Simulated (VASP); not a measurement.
Input of a VASP 6.6.1 run:

The input INCAR:

```
PREC = Accurate
ENCUT = 500
EDIFF = 1E-7
ISMEAR = 0
SIGMA = 0.1
LREAL = False
LASPH = True
NELM = 120
ALGO = Normal
ISIF = 3
LWAVE = False
LCHARG = False
GGA = PE
IBRION = 2
NSW = 90
EDIFFG = -0.04
GGA_COMPAT = False
NELMIN = 4
```

File KPOINTS:

```
regular mesh
0
Gamma
  4 4 4
```

File POSCAR:

```
Ta2Ag
1.0
    0.0000000000      3.3003318500      3.3003318500
    3.3003318500      0.0000000000      3.3003318500
    3.3003318500      3.3003318500      0.0000000000
Ta Ag
2 1
Direct
    0.7500000000      0.7500000000      0.7500000000
    0.2500000000      0.2500000000      0.2500000000
    0.0000000000      0.0000000000      0.0000000000
```

Potentials or basis: VASP PAW PBE potentials, release 64 (Ta_pv, Ag).

Run with:

```bash
$ cat potpaw_PBE.64/Ta_pv/POTCAR potpaw_PBE.64/Ag/POTCAR > POTCAR
$ mpirun -np 1 vasp_std > vasp.out
```

**Question.** Estimate the relaxed volume.

**Answer.** 20.64 Å³/atom.

**Question.** What does it give for the band gap on the k mesh?

**Answer.** Zero (an odd number of electrons rules out a gap without spin polarisation).

Final structure:
```cif
data_structure
_symmetry_space_group_name_H-M 'P 1'
_symmetry_Int_Tables_number 1
_cell_length_a 4.4408
_cell_length_b 4.4408
_cell_length_c 4.4408
_cell_angle_alpha 60.000
_cell_angle_beta 60.000
_cell_angle_gamma 60.000
_cell_volume 61.93
loop_
_atom_site_label
_atom_site_type_symbol
_atom_site_fract_x
_atom_site_fract_y
_atom_site_fract_z
_atom_site_occupancy
Ta1 Ta 0.75000 0.75000 0.75000 1
Ta2 Ta 0.25000 0.25000 0.25000 1
Ag1 Ag 0.00000 0.00000 0.00000 1
```

Caveat: the k points lie up to 0.43 Å⁻¹ apart in the final cell, too coarse for converged energies and pressures of a metal; spin-orbit coupling is left out, which moves the levels of the heavy elements.

The PBE cell relaxation behind this (3 atoms in its input) took 72 s on one MPI rank of Intel Xeon 8481C. The host was shared with other jobs, which can slow a run.
